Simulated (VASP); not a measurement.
A run of VASP 6.6.1 is set up as follows.

Contents of INCAR:

```
ALGO = Normal
EDIFF = 1E-6
ENCUT = 750
GGA = PE
GGA_COMPAT = False
ISIF = 2
ISMEAR = 0
LASPH = True
LCHARG = False
LREAL = False
LWAVE = False
NBANDS = 56
NELM = 120
PREC = Accurate
SIGMA = 0.15
```

File KPOINTS:

```
k-points
0
Gamma
  2 2 3
```

File POSCAR:

```
Li4ZrO3
1.0
    6.4934233331      0.0000000000      0.0000000000
   -3.2467116666      5.6234695640      0.0000000000
    0.0000000000      0.0000000000      5.1851137603
Li Zr O
8 2 6
Direct
    0.8193975713      0.1806024287      0.2500000000
    0.8193975713      0.6387951426      0.2500000000
    0.3612048574      0.1806024287      0.2500000000
    0.6387951426      0.8193975713      0.7500000000
    0.1806024287      0.8193975713      0.7500000000
    0.1806024287      0.3612048574      0.7500000000
    0.0000000000      0.0000000000      0.5000000000
    0.0000000000      0.0000000000      0.0000000000
    0.3333333333      0.6666666667      0.2500000000
    0.6666666667      0.3333333333      0.7500000000
    0.1565539959      0.3131079918      0.2500000000
    0.6868920082      0.8434460041      0.2500000000
    0.1565539959      0.8434460041      0.2500000000
    0.8434460041      0.1565539959      0.7500000000
    0.3131079918      0.1565539959      0.7500000000
    0.8434460041      0.6868920082      0.7500000000
```

Potentials or basis: VASP PAW PBE potentials, release 64 (Li_sv, Zr_sv, O).

Command:

```sh
$ cat potpaw_PBE.64/Li_sv/POTCAR potpaw_PBE.64/Zr_sv/POTCAR potpaw_PBE.64/O/POTCAR > POTCAR
$ mpirun -np 1 vasp_std > vasp.out
```

(1) What does it give for the largest force?

(2) Predict the band gap on the k mesh.

## Answers

(1) 0.051 eV/Å.

(2) 1.54 eV (least direct gap 1.64 eV).

Caveat: the k points lie up to 0.56 Å⁻¹ apart.

Timing: the PBE single point behind this (16 atoms in its input) took 2.1 min of wall time on one MPI rank of Intel Xeon 8481C. The host was shared with other jobs, which can slow a run.
